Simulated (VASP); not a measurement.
Here is a VASP 6.6.1 calculation.

The input INCAR:

```
PREC = Accurate
ENCUT = 500
EDIFF = 1E-6
ISMEAR = 0
SIGMA = 0.01
LREAL = False
LASPH = True
NELM = 120
ALGO = Normal
ISIF = 2
LWAVE = False
LCHARG = False
GGA = PE
NBANDS = 16
GGA_COMPAT = False
```

KPOINTS

```
Automatic mesh
0
Gamma
  6 6 6
```

Contents of POSCAR:

```
CdTe
1.0
    0.0000000000      3.1616838793      3.1616838793
    3.1616838793      0.0000000000      3.1616838793
    3.1616838793      3.1616838793      0.0000000000
Cd Te
1 1
Direct
    0.0000000000      0.0000000000      0.0000000000
    0.2500000000      0.2500000000      0.2500000000
```

Potentials or basis: VASP PAW PBE potentials, release 64 (Cd, Te).

Command:

```sh
$ cat potpaw_PBE.64/Cd/POTCAR potpaw_PBE.64/Te/POTCAR > POTCAR
$ mpirun -np 1 vasp_std > vasp.out
```

Q: Predict the pressure.

A: 6.9 GPa.

Q: Predict the band gap on the k mesh.

A: 1.00 eV.

Caveat: the cell stands under pressure; spin-orbit coupling is left out, which moves the levels of the heavy elements. A hybrid or GW would open this gap; PBE tends to underestimate it.

Timing: the PBE single point behind this (2 atoms in its input) took 8.4 s (wall time) on one MPI rank of Intel Xeon 8481C. The host was shared with other jobs, which can slow a run.
